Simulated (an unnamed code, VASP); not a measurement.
## Hf2Sc3N in VASP and in the unnamed code

```
Hf Sc N
1.0
     2.32064   -5.91157    0.00000
     2.32064    5.91157    0.00000
     0.00000    0.00000    5.42026
Hf Sc N
2 3 1
Cartesian
  1.1603 -2.9558 2.7101
  1.1603 2.9558 2.7101
  2.3206 -1.4517 0.0000
  2.3206 1.4517 0.0000
  2.3206 0.0000 2.7101
  0.0000 0.0000 0.0000
```

Change from the starting cell: species swapped into the LaAl2Ag3 type (Cmmm, No. 65).

Alike in both runs: functional PBE; k mesh 10 × 10 × 8; occupations gaussian, width 0.1 eV; no spin polarisation.

The unnamed code relaxed the structure, and its values are those at the end. VASP's run is a single point on that final structure, the one shown.

|  | VASP | unnamed code |
| --- | --- | --- |
| version | VASP 6.6.1 | unnamed code |
| potentials or method | VASP PAW PBE potentials, release 64 (Hf_pv, Sc_sv, N) | scalar-relativistic, plane waves, PAW |
| plane-wave cutoff (eV) | 520 | 420 |
| valence electrons in the cell | 58 | 90 |

```tsv
	VASP	unnamed code	unnamed code less VASP
gap on the k mesh at the Fermi level (eV)	none	none	-
pressure (GPa)	-0.1	0.0	+0.06
```

A gap of «none» marks a metal or a gap that the smearing closes. VASP's potentials hold 58 valence electrons a cell and the unnamed code's 90, so a difference there can come from the potentials and not from the codes.

Spin-orbit coupling is off throughout.

Cost of the runs:

- unnamed code: 14 min of wall time on 1 thread of an Arm Neoverse N1, started by `dft run input.yaml --threads 1 --pin off --max-ram 2560MiB --backend cpu --events-out ev --progress --plain --runs-dir out`.

Each run was timed once on a host shared with other jobs, which can slow it. The unnamed code's time covers its whole relaxation, of 5 steps. The unnamed code was a development build. These times show the scale of the cost.
